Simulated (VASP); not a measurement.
# TaN (Fm-3m) in VASP: further runs

TaN is run at these levels: PBE, PBEsol; tasks: relaxation of cell and atoms, single point.

All numbers are computed with VASP 6.6.1; they aren't measurements. Logs are shortened: lines on timing, memory, paths and dates and some standing lists are left out, and cuts for length are marked.

### Step 1. The cell of the first run

It takes space group Fm-3m (No. 225, cubic). Conventional cell: a = 4.358 Å, b = 4.358 Å, c = 4.358 Å, α = 90.00°, β = 90.00°, γ = 90.00°. Within 2.9 Å of Ta (site symmetry m-3m) lie 6 N at 2.18 Å. N (site symmetry m-3m) has 6 Ta at 2.18 Å within 2.9 Å.

### Step 2. Relaxation of cell and atoms, PBE

INCAR reads:

```
SYSTEM = TaN
PREC = Accurate
ENCUT = 600
EDIFF = 1E-7
ISMEAR = 1
SIGMA = 0.1
LREAL = .FALSE.
LASPH = .TRUE.
NELM = 120
ALGO = Normal
ISIF = 3
LWAVE = .FALSE.
LCHARG = .FALSE.
GGA = PE
IBRION = 2
NSW = 80
EDIFFG = -0.02
GGA_COMPAT = .FALSE.
NELMIN = 4
```

KPOINTS reads:

```
regular mesh
0
G
  13 13 13
  0 0 0
```

POSCAR reads:

```
TaN
1.0
    0.0000000000      2.1790000000      2.1790000000
    2.1790000000      0.0000000000      2.1790000000
    2.1790000000      2.1790000000      0.0000000000
Ta N
1 1
Direct
    0.5000000000      0.5000000000      0.5000000000
    0.0000000000      0.0000000000      0.0000000000
```

Potentials or basis: VASP PAW PBE potentials, release 64 (Ta_pv, N).

The run is started by

```console
> cat potpaw_PBE.64/Ta_pv/POTCAR potpaw_PBE.64/N/POTCAR > POTCAR
> mpirun -np 1 vasp_std > vasp.out
```

OUTCAR:

```text
SYSTEM = TaN
   PREC = Accurate
   ENCUT = 600
   EDIFF = 1E-7
   ISMEAR = 1
   LREAL = .FALSE.
   LASPH = .TRUE.
   NELM = 120
   ISIF = 3
   GGA = PE
   IBRION = 2
   NSW = 80
   EDIFFG = -0.02
   NELMIN = 4

 ion  position               nearest neighbor table
   1  0.500  0.500  0.500-   2 2.18   2 2.18   2 2.18   2 2.18   2 2.18   2 2.18
   2  0.000  0.000  0.000-   1 2.18   1 2.18   1 2.18   1 2.18   1 2.18   1 2.18

  LATTYP: Found a face centered cubic cell.
 ALAT       =     4.3580000000

  Lattice vectors:

 A1 = (   0.0000000000,   2.1790000000,   2.1790000000)
 A2 = (   2.1790000000,   0.0000000000,   2.1790000000)
 A3 = (   2.1790000000,   2.1790000000,   0.0000000000)

Analysis of symmetry for initial positions (statically):
=====================================================================
 Subroutine PRICEL returns:
 Original cell was already a primitive cell.

 Routine SETGRP: Setting up the symmetry group for a
 face centered cubic supercell.

 Subroutine GETGRP returns: Found 48 space group operations
 (whereof 48 operations were pure point group operations)
 out of a pool of 48 trial point group operations.

The static configuration has the point symmetry O_h .

Analysis of symmetry for dynamics (positions and initial velocities):
=====================================================================
 Subroutine PRICEL returns:
 Original cell was already a primitive cell.

 Routine SETGRP: Setting up the symmetry group for a
 face centered cubic supercell.

 Subroutine GETGRP returns: Found 48 space group operations
 (whereof 48 operations were pure point group operations)
 out of a pool of 48 trial point group operations.

The dynamic configuration has the point symmetry O_h .

 Subroutine INISYM returns: Found 48 space group operations
 (whereof 48 operations are pure point group operations),
 and found     1 'primitive' translations

----------------------------------------------------------------------------------------

                                     Primitive cell

  volume of cell :      20.6920

  direct lattice vectors                    reciprocal lattice vectors
     0.000000000  2.179000000  2.179000000    -0.229463056  0.229463056  0.229463056
     2.179000000  0.000000000  2.179000000     0.229463056 -0.229463056  0.229463056
     2.179000000  2.179000000  0.000000000     0.229463056  0.229463056 -0.229463056

  length of vectors
     3.081571352  3.081571352  3.081571352     0.397441672  0.397441672  0.397441672

  position of ions in fractional coordinates (direct lattice)
     0.500000000  0.500000000  0.500000000
     0.000000000  0.000000000  0.000000000

  ion indices of the primitive-cell ions
   primitive index   ion index
                 1           1
                 2           2

----------------------------------------------------------------------------------------

 KPOINTS: regular mesh

Automatic generation of k-mesh.
 Grid dimensions read from file:
 generate k-points for:   13   13   13

 Generating k-lattice:

  Cartesian coordinates                     Fractional coordinates (reciprocal lattice)
    -0.017651004  0.017651004  0.017651004     0.076923077  0.000000000  0.000000000
     0.017651004 -0.017651004  0.017651004     0.000000000  0.076923077  0.000000000
     0.017651004  0.017651004 -0.017651004     0.000000000  0.000000000  0.076923077

  Length of vectors
     0.030572436  0.030572436  0.030572436

  Shift w.r.t. Gamma in fractional coordinates (k-lattice)
     0.000000000  0.000000000  0.000000000

 Subroutine IBZKPT returns following result:
 ===========================================

 Found     84 irreducible k-points:

 Following reciprocal coordinates:
            Coordinates               Weight
  0.000000  0.000000  0.000000      1.000000
  0.076923  0.000000  0.000000      8.000000
  0.153846  0.000000  0.000000      8.000000
  0.230769  0.000000  0.000000      8.000000
  0.307692  0.000000  0.000000      8.000000
  0.384615  0.000000  0.000000      8.000000
[... 16 lines left out ...]
  0.384615  0.153846  0.000000     24.000000
  0.461538  0.153846  0.000000     24.000000
 [... further k-points ...]
   k-points           NKPTS =     84   k-points in BZ     NKDIM =     84   number of bands    NBANDS=     12
   number of dos      NEDOS =    301   number of ions     NIONS =      2
   total plane-waves  NPLWV =  21952
   dimension x,y,z NGX =    28 NGY =   28 NGZ =   28
   dimension x,y,z NGXF=    56 NGYF=   56 NGZF=   56
   ions per type =               1   1
   NGX,Y,Z   is equivalent  to a cutoff of  15.11, 15.11, 15.11 a.u.
   NGXF,Y,Z  is equivalent  to a cutoff of  30.21, 30.21, 30.21 a.u.
 SYSTEM =  TaN
   PREC   = accura    normal or accurate (medium, high low for compatibility)
   ISTART =      0    job   : 0-new  1-cont  2-samecut
   ICHARG =      2    charge: 1-file 2-atom 10-const
   ISPIN  =      1    spin polarized calculation?
   LNONCOLLINEAR =      F non collinear calculations
   LSORBIT =      F    spin-orbit coupling
   LASPH  =      T    aspherical Exc in radial PAW
   ENCUT  =  600.0 eV  44.10 Ry    6.64 a.u.   6.15  6.15  6.15*2*pi/ulx,y,z
   NELM   =    120;   NELMIN=  4; NELMDL= -5     # of ELM steps
   EDIFF  = 0.1E-06   stopping-criterion for ELM
   LREAL  =      F    real-space projection
   EDIFFG = -.2E-01   stopping-criterion for IOM
   NSW    =     80    number of steps for IOM
   IBRION =      2    ionic relax: 0-MD 1-quasi-New 2-CG
   NFREE  =      1    steps in history (QN), initial steepest desc. (CG)
   ISIF   =      3    stress and relaxation
   ISYM   =      2    0-nonsym 1-usesym 2-fastsym
   POTIM  = 0.5000    time-step for ionic-motion
   TEBEG  =    0.0;   TEEND  =   0.0 temperature during run
   PSTRESS=    0.0 pullay stress
   NELECT =      16.0000    total number of electrons
   NUPDOWN=      -1.0000    fix difference up-down
   EMIN   =  10.00;   EMAX   =-10.00  energy-range for DOS
   EFERMI =   0.00;   METHOD = LEGACY
   ISMEAR =     1;   SIGMA  =   0.10  broadening in eV -4-tet -1-fermi 0-gaus
   EFERMI_NEDOS =   21; number of points for ismear=-14 and -15
   IALGO  =     38    algorithm
   IMIX   =      4    mixing-type and parameters
     AMIX     =   0.40;   BMIX     =  1.00
     AMIX_MAG =   1.60;   BMIX_MAG =  1.00
  volume/ion in A,a.u.               =      10.35        69.82
  Fermi-wavevector in a.u.,A,eV,Ry     =   1.502615  2.839530 30.719922  2.257851
  Thomas-Fermi vector in A             =   2.613832
   LORBIT       =      0    0 simple, 1 ext, 2 COOP (PROOUT), +10 PAW based schemes
   GGA     = PE    functional components
   LHFCALC =     F    Hartree Fock is set to
   AEXX    =    0.0000 exact exchange contribution
   IVDW    =     0    specifies the selected vdW correction
   LEPSILON=     F    determine dielectric tensor
   LRPA    =     F    only Hartree local field effects (RPA)
 conjugate gradient relaxation of ions
 non-spin polarized calculation
 Methfessel and Paxton  Order N= 1 SIGMA  =   0.10
  energy-cutoff  :      600.00
  volume of cell :       20.69
 maximum number of plane-waves:       702
 NGX is ok and might be reduce to    28

--------------------------------------- Ionic step        1  -------------------------------------------

 number of electron      16.0000001 magnetization

 Free energy of the ion-electron system (eV)
  ---------------------------------------------------
  ext. energy  EPLUGINS =         0.00000000
  ---------------------------------------------------
  free energy    TOTEN  =       -21.79362494 eV

  energy without entropy =      -21.79395473  energy(sigma->0) =      -21.79373487

------------------------ aborting loop because EDIFF is reached ----------------------------------------

  FORCE on cell =-STRESS in cart. coord.  units (eV):
  Direction    XX          YY          ZZ          XY          YZ          ZX
  --------------------------------------------------------------------------------------
  -------------------------------------------------------------------------------------
  Total        1.9826389      1.9826389      1.9826389      0.0000000      0.0000000      0.0000000
  in kB      153.5156038    153.5156038    153.5156038      0.0000000      0.0000000      0.0000000
  external PRESSURE =     153.5156038 kB  Pullay stress =       0.0000000 kB

 VOLUME and BASIS-vectors are now :
 -----------------------------------------------------------------------------
  energy-cutoff  :      600.00
  volume of cell :       20.69
      direct lattice vectors                 reciprocal lattice vectors
     0.000000000  2.179000000  2.179000000    -0.229463056  0.229463056  0.229463056
     2.179000000  0.000000000  2.179000000     0.229463056 -0.229463056  0.229463056
     2.179000000  2.179000000  0.000000000     0.229463056  0.229463056 -0.229463056
[... 73 lines left out ...]
 POSITION                                       TOTAL-FORCE (eV/Angst)
 -----------------------------------------------------------------------------------
      2.21100      2.21100      2.21100         0.000000     -0.000000     -0.000000
      0.00000      0.00000      0.00000        -0.000000      0.000000      0.000000
 -----------------------------------------------------------------------------------
    total drift:                                0.000000      0.000000      0.000000

  FREE ENERGIE OF THE ION-ELECTRON SYSTEM (eV)
  ---------------------------------------------------
  free  energy   TOTEN  =       -21.8346888860 eV

  energy  without entropy=      -21.8350553760  energy(sigma->0) =      -21.83481105

--------------------------------------- Ionic step        4  -------------------------------------------

 number of electron      15.9999999 magnetization

 Free energy of the ion-electron system (eV)
  ---------------------------------------------------
  ext. energy  EPLUGINS =         0.00000000
  ---------------------------------------------------
  free energy    TOTEN  =       -21.83473952 eV

  energy without entropy =      -21.83510470  energy(sigma->0) =      -21.83486125

 E-fermi :   9.4582     XC(G=0): -13.3542

 val. band max:        9.4574705263   @ k =  -0.2308   0.2308   0.0000
 cond. band min:       9.4628762785   @ k =  -0.3846   0.2308   0.0000
 fundamental gap:      0.0054057521
 Fermi energy:         9.4581993062

 k-point     1 :       0.0000    0.0000    0.0000
  band No.  band energies     occupation
      1     -26.4308      2.00000
      2     -26.4308      2.00000
      3     -26.4308      2.00000
      4      -9.3642      2.00000
      5       5.5918      2.00000
      6       5.5918      2.00000
      7       5.5918      2.00000
      8       7.3111      2.00000
      9       7.3111      2.00000
     10       7.3111      2.00000
     11       9.4363      1.36117
     12       9.4363      1.36115

 k-point     2 :       0.0769    0.0000    0.0000
  band No.  band energies     occupation
      1     -26.4803      2.00000
      2     -26.4353      2.00000
      3     -26.4353      2.00000
      4      -9.2253      2.00000
      5       4.8732      2.00000
      6       5.1159      2.00000
      7       5.1159      2.00000
      8       7.5341      2.00000
      9       7.5341      2.00000
     10       7.6067      2.00000
     11       9.9990     -0.00000
     12       9.9990     -0.00000
[... 316 lines left out ...]
 k-point    24 :       0.4615    0.1538    0.0000
  band No.  band energies     occupation
      1     -27.1252      2.00000
      2     -26.5954      2.00000
      3     -26.5550      2.00000
      4      -6.9943      2.00000
      5       0.0999      2.00000
      6       2.2026      2.00000
      7       2.5817      2.00000
      8       8.5053      2.00000
      9      11.5324      0.00000
     10      11.5922      0.00000
     11      14.2551      0.00000
     12      14.8030      0.00000

 [... further k-points ...]

------------------------ aborting loop because EDIFF is reached ----------------------------------------

  FORCE on cell =-STRESS in cart. coord.  units (eV):
  Direction    XX          YY          ZZ          XY          YZ          ZX
  --------------------------------------------------------------------------------------
  -------------------------------------------------------------------------------------
  Total       -0.0041139     -0.0041139     -0.0041139      0.0000000     -0.0000000      0.0000000
  in kB       -0.3053310     -0.3053310     -0.3053310      0.0000000     -0.0000000      0.0000000
  external PRESSURE =      -0.3053310 kB  Pullay stress =       0.0000000 kB

 VOLUME and BASIS-vectors are now :
 -----------------------------------------------------------------------------
  energy-cutoff  :      600.00
  volume of cell :       21.59
      direct lattice vectors                 reciprocal lattice vectors
     0.000000000  2.209973774  2.209973774    -0.226247029  0.226247029  0.226247029
     2.209973774  0.000000000  2.209973774     0.226247029 -0.226247029  0.226247029
     2.209973774  2.209973774  0.000000000     0.226247029  0.226247029 -0.226247029

 POSITION                                       TOTAL-FORCE (eV/Angst)
 -----------------------------------------------------------------------------------
      2.20997      2.20997      2.20997        -0.000000     -0.000000      0.000000
      0.00000      0.00000      0.00000         0.000000      0.000000     -0.000000
 -----------------------------------------------------------------------------------
    total drift:                                0.000000      0.000000      0.000000

  FREE ENERGIE OF THE ION-ELECTRON SYSTEM (eV)
  ---------------------------------------------------
  free  energy   TOTEN  =       -21.8347395202 eV

  energy  without entropy=      -21.8351047034  energy(sigma->0) =      -21.83486125

 reached required accuracy - stopping structural energy minimisation
```

It took 1.9 min on 1 thread of Intel Xeon (Emerald Rapids), shared host; peak memory 0.19 GiB.

Results:

```
Free energy                           : -21.8347 eV
Relaxed volume                        : 10.79 Å³/atom
Relaxed cell                          : a = 3.125 Å, b = 3.125 Å, c = 3.125 Å, α = 60.00°, β = 60.00°, γ = 60.00°
Space group after relaxing (to 0.1 Å) : Fm-3m (No. 225)
Energy gained by relaxing             : 20.6 meV/atom
Ionic steps                           : 4
Pressure after relaxing               : 0.0 GPa
```

The path:
```
step  energy change (eV)  largest force (eV/Å)  pressure (GPa)  volume (Å³)
   1              0.0000                0.0000           15.35        20.69
   2              0.1557                0.0000          -25.96        23.80
   3             -0.0411                0.0000           -0.49        21.62
   4             -0.0411                0.0000           -0.03        21.59
```

Final structure:
```xyz
2
Lattice="0.0000 2.2100 2.2100 2.2100 0.0000 2.2100 2.2100 2.2100 0.0000" Properties=species:S:1:pos:R:3 pbc="T T T"
Ta    2.2100    2.2100    2.2100
N     0.0000    0.0000    0.0000
```

Caveat: the highest band is partly filled, so the run has too few bands; spin-orbit coupling is left out, which moves the levels of the heavy elements. Zero-point motion and thermal expansion aren't in these numbers.

### Step 3. Single point, PBEsol

This run uses another cell than the first one, of 10.47 Å³/atom.

INCAR reads:

```
SYSTEM = TaN
PREC = Accurate
ENCUT = 600
EDIFF = 1E-6
ISMEAR = 1
SIGMA = 0.1
LREAL = .FALSE.
LASPH = .TRUE.
NELM = 120
ALGO = Normal
ISIF = 2
LWAVE = .FALSE.
LCHARG = .FALSE.
GGA = PS
NBANDS = 15
GGA_COMPAT = .FALSE.
```

KPOINTS reads:

```
Automatic mesh
0
G
  13 13 13
  0 0 0
```

POSCAR reads:

```
TaN
1.0
    0.0000000000      2.1876877148      2.1876877148
    2.1876877148      0.0000000000      2.1876877148
    2.1876877148      2.1876877148      0.0000000000
Ta N
1 1
Direct
    0.5000000000      0.5000000000      0.5000000000
    0.0000000000      0.0000000000      0.0000000000
```

Potentials or basis: VASP PAW PBE potentials, release 64 (Ta_pv, N).

The run is started by

```console
> cat potpaw_PBE.64/Ta_pv/POTCAR potpaw_PBE.64/N/POTCAR > POTCAR
> mpirun -np 1 vasp_std > vasp.out
```

Wall time 28 s (1 thread of Intel Xeon 8481C, shared host); peak memory 0.18 GiB.

It converged, with:

```
Free energy            : -23.2214 eV
Pressure               : 0.9 GPa
Band gap on the k mesh : zero (bands 8 and 9 overlap by 3.98 eV)
```

Levels at points of the mesh, in eV from the Fermi level:
```
           k point  band 5  band 6  band 7  band 8  band 9  band 10  band 11  band 12
(0.00, 0.00, 0.00)   -3.92   -3.92   -3.92   -2.25   -2.25    -2.25    -0.05    -0.05
```

Caveat: the PAW data sets were made with another functional, which shifts forces and pressure a little; spin-orbit coupling is left out, which moves the levels of the heavy elements.

(Part 1 of 2 ends here.)
